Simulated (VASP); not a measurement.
Input of a VASP 6.6.1 run:

Contents of INCAR:

```
SYSTEM = Be2ZnTe2Se
PREC     = Accurate       ! precision mode
ENCUT    = 520            ! plane-wave cutoff, eV
EDIFF    = 1E-6           ! SCF threshold, eV
ISMEAR   = -1             ! smearing method
SIGMA    = 0.05           ! smearing width, eV
LREAL    = .FALSE.        ! projectors in reciprocal space
LASPH    = .TRUE.         ! aspherical terms in the spheres
NELM     = 120            ! most SCF steps
ALGO     = Normal         ! electronic algorithm
ISIF     = 2              ! what is computed and relaxed
LWAVE    = .FALSE.        ! write WAVECAR
LCHARG   = .FALSE.        ! write CHGCAR
GGA      = PS             ! functional
NBANDS   = 26             ! bands
GGA_COMPAT= .FALSE.
```

KPOINTS

```
Automatic mesh
0
G
  6 6 3
  0 0 0
```

The input POSCAR:

```
Be2ZnTe2Se
1.0
    2.8166860000     -2.8166860000      0.0000000000
    0.0000000000      2.8166860000     -2.8166860000
    5.5999470000      5.5999470000      5.5999470000
Zn Se Be Te
1 1 2 2
Direct
    0.0000000000      0.0000000000      0.0000000000
    0.0000000000      0.0000000000      0.2514920000
    0.3333330000      0.6666670000      0.3353230000
    0.6666670000      0.3333330000      0.6676620000
    0.3333330000      0.6666670000      0.5845770000
    0.6666670000      0.3333330000      0.9169150000
```

Potentials or basis: VASP PAW PBE potentials, release 64 (Zn, Se, Be, Te).

The run is started by

```bash
$ cat potpaw_PBE.64/Zn/POTCAR potpaw_PBE.64/Se/POTCAR potpaw_PBE.64/Be/POTCAR potpaw_PBE.64/Te/POTCAR > POTCAR
$ mpirun -np 1 vasp_std > vasp.out
```

**Question.** Predict the largest force.

**Answer.** 1.235 eV/Å.

**Question.** What does it give for the band gap on the k mesh?

**Answer.** 1.84 eV (least direct gap 2.10 eV).

Stress tensor (GPa, compression positive):
```
 1.71 -0.43 -0.43
-0.43  1.71 -0.43
-0.43 -0.43  1.71
```

Caveat: the PAW data sets were made with another functional, which shifts forces and pressure a little; spin-orbit coupling is left out, which moves the levels of the heavy elements. A k mesh can miss the band edges.

Run time: the PBEsol single point behind this (6 atoms in its input) took 1.9 min on one MPI rank of Intel Xeon 8481C. The host was shared, so the time is rough.
